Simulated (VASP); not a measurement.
Write the native input for VASP 6.6.1 that does the following.

```
Task                   : single point
Functional             : PBEsol
Potentials or basis    : VASP PAW PBE potentials, release 64 (Hf_pv)
Cutoff                 : 520 eV
k mesh                 : 13 × 13 × 7
Occupations            : fermi-dirac, width 0.05 eV
Spin                   : no spin polarisation
Dipole correction      : no
Further INCAR settings : ALGO = Normal; EDIFF = 1e-06; NBANDS = 17
```

The structure of Hf lies in POSCAR:

```
Hf
1.0
    3.1966985242      0.0159834926      0.0159834926
   -1.5845071514      2.7604303839      0.0058503643
    0.0252890000      0.0252890000      5.0578000000
Hf
2
Direct
    0.3333333333      0.6666666667      0.2500000000
    0.6666666667      0.3333333333      0.7500000000
```

This cell differs from its parent crystal: equal xy, yz and zx shear strains of +1 %.

The input as run:

INCAR

```
PREC     = Accurate       # precision mode
ENCUT    = 520            # plane-wave cutoff, eV
EDIFF    = 1E-6           # SCF threshold, eV
ISMEAR   = -1             # smearing method
SIGMA    = 0.05           # smearing width, eV
LREAL    = False          # projectors in reciprocal space
LASPH    = True           # aspherical terms in the spheres
NELM     = 60             # most SCF steps
ALGO     = Normal         # electronic algorithm
ISIF     = 2              # what is computed and relaxed
LWAVE    = False          # write WAVECAR
LCHARG   = False          # write CHGCAR
GGA      = PS             # functional
NBANDS   = 17             # bands
```

KPOINTS

```
regular mesh
0
Gamma
  13 13 7
```

Potentials or basis: VASP PAW PBE potentials, release 64 (Hf_pv).

Command:

```console
$ cat potpaw_PBE.64/Hf_pv/POTCAR > POTCAR
$ mpirun -np 1 vasp_std > vasp.out
```

Results of the run:

The pressure is -4.1 GPa, the largest force is 0.024 eV/Å and the band gap on the k mesh is zero (bands 10 and 11 overlap by 1.51 eV).

Caveat: the cell differs from its parent crystal (equal xy, yz and zx shear strains of +1 %); the cell stands under tension; the PAW data sets were made with another functional, which shifts forces and pressure a little; spin-orbit coupling is left out, which moves the levels of the heavy elements.

It took 3.8 min on 1 thread of Intel Xeon 6975P-C, on a shared host, peak memory 0.46 GiB.
